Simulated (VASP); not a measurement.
A run of VASP 6.6.1 is set up as follows.

Contents of INCAR:

```
PREC = Accurate ; ENCUT = 520
EDIFF = 1E-7 ; ISMEAR = 0
SIGMA = 0.05 ; LREAL = False
LASPH = True ; NELM = 100
ALGO = Normal ; ISIF = 2
LWAVE = False ; LCHARG = False
GGA = PE ; NBANDS = 16
```

The input KPOINTS:

```
Automatic mesh
0
Gamma
  12 12 6
```

POSCAR

```
AlN
1.0
    3.1302395629      0.0000000000      0.0000000000
   -1.5651197815      2.7108669814      0.0000000000
    0.0000000000      0.0000000000      5.0179796548
Al N
2 2
Direct
    0.3333333333      0.6666666667      0.0017287175
    0.6666666667      0.3333333333      0.5017287175
    0.1908068526      0.5623300414      0.3832712825
    0.6666666667      0.3333333333      0.8832712825
```

Potentials or basis: VASP PAW PBE potentials, release 64 (Al, N).

Command:

```bash
$ cat potpaw_PBE.64/Al/POTCAR potpaw_PBE.64/N/POTCAR > POTCAR
$ mpirun -np 1 vasp_std > vasp.out
```

(1) Predict the largest force.

(2) Estimate the pressure.

(3) What does it give for the band gap on the k mesh?

Results:

(1) 12.349 eV/Å.

(2) 14.0 GPa.

(3) 3.60 eV.

Caveat: the cell differs from its parent crystal (atom 3 (N) moved -0.400 Å along Cartesian [1 1 0]); the stress differs along the axes, from 2 to 34 GPa; forces of over 1 eV/Å act on the atoms, so gaps and moduli don't describe the material at rest.

The PBE single point behind this (4 atoms in its input) took 5.2 min of wall time on one MPI rank of virtual AMD Turin. The host was shared with other jobs.
